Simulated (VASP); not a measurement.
Write the native input for VASP 6.6.1 that does the following.

```
Task                   : single point
Functional             : PBE
Potentials or basis    : VASP PAW PBE potentials, release 64 (Nb_sv, C)
Cutoff                 : 600 eV
k mesh                 : 14 × 14 × 14
Occupations            : fermi-dirac, width 0.025 eV
Spin                   : non-collinear spin, zero start, spin-orbit coupling
Starting moments       : [[0.0, 0.0, 0.0], [0.0, 0.0, 0.0]] μB
Dipole correction      : no
Further INCAR settings : ALGO = Normal; EDIFF = 1e-06; NBANDS = 29
```

The structure of NbC lies in POSCAR:

```
NbC
1.0
    0.0000000000      2.2424845985      2.2424845985
    2.2424845985      0.0000000000      2.2424845985
    2.2424845985      2.2424845985      0.0000000000
Nb C
1 1
Direct
    0.0000000000      0.0000000000      0.0000000000
    0.5000000000      0.5000000000      0.5000000000
```

One way to write it, as run:

INCAR

```
PREC = Accurate
ENCUT = 600
EDIFF = 1E-6
ISMEAR = -1
SIGMA = 0.025
LREAL = F
LASPH = T
NELM = 200
ALGO = Normal
ISIF = 2
LWAVE = F
LCHARG = F
MAGMOM = 0 0 0 0 0 0
LORBIT = 11
LSORBIT = T
GGA_COMPAT = F
LORBMOM = T
LMAXMIX = 4
GGA = PE
NBANDS = 29
```

KPOINTS

```
Automatic mesh
0
Gamma
  14 14 14
```

Potentials or basis: VASP PAW PBE potentials, release 64 (Nb_sv, C).

Run with:

```console
$ cat potpaw_PBE.64/Nb_sv/POTCAR potpaw_PBE.64/C/POTCAR > POTCAR
$ mpirun -np 1 vasp_ncl > vasp.out
```

Results of the run:

```yaml
Pressure: -0.5 GPa
Net_moment: 0.00 μB per cell
Valence_electrons_inside_the_program's_atomic_spheres: Nb 10.63; C 2.41
```

It took 8.2 min on 1 thread of Oxide Virtual Turin-like Processor (shared host), peak memory 0.29 GiB.
